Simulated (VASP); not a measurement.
A run of VASP 6.6.1:

Contents of INCAR:

```
ALGO = Normal ; EDIFF = 1E-6
ENCUT = 520 ; GGA = PE
ISIF = 2 ; ISMEAR = 0
ISPIN = 2 ; LASPH = True
LCHARG = True ; LELF = True
LMAXMIX = 4 ; LORBIT = 11
LREAL = False ; LVHAR = True
LWAVE = False ; MAGMOM = 1.4 0.31 0 0 0
NBANDS = 33 ; NELM = 150
PREC = Accurate ; SIGMA = 0.1
```

The input KPOINTS:

```
k-points
0
Gamma
  8 8 8
```

File POSCAR:

```
ReSnCl3
1.0
    4.8973798120      0.0000000000      0.0000000000
    0.0000000000      4.8973798120      0.0000000000
    0.0000000000      0.0000000000      4.8973798120
Re Sn Cl
1 1 3
Direct
    0.0000000000      0.0000000000      0.0000000000
    0.5000000000      0.5000000000      0.5000000000
    0.5000000000      0.0000000000      0.0000000000
    0.0000000000      0.5000000000      0.0000000000
    0.0000000000      0.0000000000      0.5000000000
```

Potentials or basis: VASP PAW PBE potentials, release 64 (Re, Sn_d, Cl).

Run with:

```bash
$ cat potpaw_PBE.64/Re/POTCAR potpaw_PBE.64/Sn_d/POTCAR potpaw_PBE.64/Cl/POTCAR > POTCAR
$ mpirun -np 1 vasp_std > vasp.out
```

Hardware: 1 thread of Intel Xeon 8481C, with other jobs on the host.

Q: Estimate the wall time of this run.

A: Run time: 9.1 min on 1 thread of Intel Xeon 8481C (shared host), peak memory 0.38 GiB. Counts: scf iterations 31, k points 35.
